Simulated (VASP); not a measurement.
A run of VASP 6.6.1:

Contents of INCAR:

```
SYSTEM = Bi
PREC     = Accurate       ! precision mode
ENCUT    = 520            ! plane-wave cutoff, eV
EDIFF    = 1E-6           ! SCF threshold, eV
ISMEAR   = 0              ! smearing method
SIGMA    = 0.02           ! smearing width, eV
LREAL    = .False.        ! projectors in reciprocal space
LASPH    = .True.         ! aspherical terms in the spheres
NELM     = 100            ! most SCF steps
ALGO     = Normal         ! electronic algorithm
ISIF     = 2              ! what is computed and relaxed
LWAVE    = .False.        ! write WAVECAR
LCHARG   = .False.        ! write CHGCAR
LDIPOL   = .True.       
IDIPOL   = 3            
DIPOL    = 0.5 0.5 0.500
GGA      = PE             ! functional
NBANDS   = 22             ! bands
```

The input KPOINTS:

```
Automatic mesh
0
Gamma
  9 9 1
  0 0 0
```

Contents of POSCAR:

```
Bi
1.0
    4.1400000000      0.0000000000      0.0000000000
   -2.0700000000      3.5853451717      0.0000000000
    0.0000000000      0.0000000000     28.0000000000
Bi
2
Direct
    0.3333333333      0.6666666667      0.5264107143
    0.6666666667      0.3333333333      0.4735892857
```

Potentials or basis: VASP PAW PBE potentials, release 64 (Bi_d).

Command:

```bash
$ cat potpaw_PBE.64/Bi_d/POTCAR > POTCAR
$ mpirun -np 1 vasp_std > vasp.out
```

Hardware: 1 thread of Intel(R) Xeon(R) 6975P-C (Granite Rapids) (shared host).

**Question.** How long does it take, and how much memory?

**Answer.** It took 82 s on 1 thread of Intel(R) Xeon(R) 6975P-C (Granite Rapids) (shared host), peak memory 0.52 GiB. Counts: scf iterations 20, k points 12.
